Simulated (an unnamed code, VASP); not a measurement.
One calculation of Zn2CdTe3, two programs

The input INCAR:

```
SYSTEM = Zn2CdTe3
PREC = Accurate
ENCUT = 520
EDIFF = 1E-7
ISMEAR = 0
SIGMA = 0.1
LREAL = .FALSE.
LASPH = .TRUE.
NELM = 100
ALGO = Normal
ISIF = 2
LWAVE = .FALSE.
LCHARG = .FALSE.
GGA = PE
NBANDS = 36
```

Contents of KPOINTS:

```
Automatic mesh
0
G
  3 3 4
  0 0 0
```

File POSCAR:

```
Zn2CdTe3
1.0
    6.1481080700      0.0000000000      0.0000000000
   -3.0740540400      5.3244177800      0.0000000000
    0.0000000000      0.0000000000      5.1133990300
Zn Cd Te
2 1 3
Direct
    0.3333333300      0.6666666700      0.0000000000
    0.6666666700      0.3333333300      0.0000000000
    0.0000000000      0.0000000000      0.0000000000
    0.5000000000      0.0000000000      0.5000000000
    0.0000000000      0.5000000000      0.5000000000
    0.5000000000      0.5000000000      0.5000000000
```

Input for the unnamed code:

```yaml
crystal:
  lattice:
    - [6.14810807, 0.0, 0.0]
    - [-3.07405404, 5.32441778, 0.0]
    - [0.0, 0.0, 5.11339903]
  atoms:
    - { symbol: Zn, position: [0.33333333, 0.66666667, 0.0] }
    - { symbol: Zn, position: [0.66666667, 0.33333333, 0.0] }
    - { symbol: Cd, position: [0.0, 0.0, 0.0] }
    - { symbol: Te, position: [0.5, 0.0, 0.5] }
    - { symbol: Te, position: [0.0, 0.5, 0.5] }
    - { symbol: Te, position: [0.5, 0.5, 0.5] }
basis:
  ecutwfc: 420
kpoints:
  mp_grid: { grid: [3, 3, 4] }
hamiltonian:
  xc: pbe
scf:
  occupations: { method: gaussian, width: 0.1 }
  lower_state_search: "off"
output:
  forces: true
  stress: true
  eigenvalues: true
```

Change from the starting cell: species swapped into the HoCo3Ni2 type (P6/mmm, No. 191).

Alike in both runs: task single point; functional PBE; k mesh 3 × 3 × 4; occupations gaussian, width 0.1 eV; no spin polarisation.

|  | VASP | unnamed code |
| --- | --- | --- |
| version | VASP 6.6.1 | unnamed code |
| potentials or method | VASP PAW PBE potentials, release 64 (Zn, Cd, Te) | scalar-relativistic, plane waves, PAW |
| plane-wave cutoff (eV) | 520 | 420 |
| valence electrons in the cell | 54 | 92 |

|  | VASP | unnamed code | unnamed code less VASP |
| --- | --- | --- | --- |
| gap on the k mesh at the Fermi level (eV) | none | none | - |
| pressure (GPa) | 3.5 | 3.5 | -0.02 |
| traceless stress, the component that is largest in VASP (GPa) | -4.23 | -4.28 | -0.048 |

A gap of «none» marks a metal or a gap that the smearing closes. With one functional, cell and mesh, what is left measures potentials, basis and numerics. VASP's potentials hold 54 valence electrons a cell and the unnamed code's 92, so a difference there can come from the potentials and not from the codes.

The k mesh is coarse, so the values compare programs but aren't converged. Neither program's run includes spin-orbit coupling.

Run times:

- unnamed code: 5.2 s of wall time on 1 thread of an Intel Xeon Platinum 8488C (Sapphire Rapids), started by `dft run input.yaml --threads 1 --pin off --max-ram 2560MiB --backend cpu --events-out ev --progress --plain --runs-dir out`.

Each time is that of a single run on a host shared with other jobs, which can slow it. A time includes anything else that the run computed. The unnamed code was a development build.
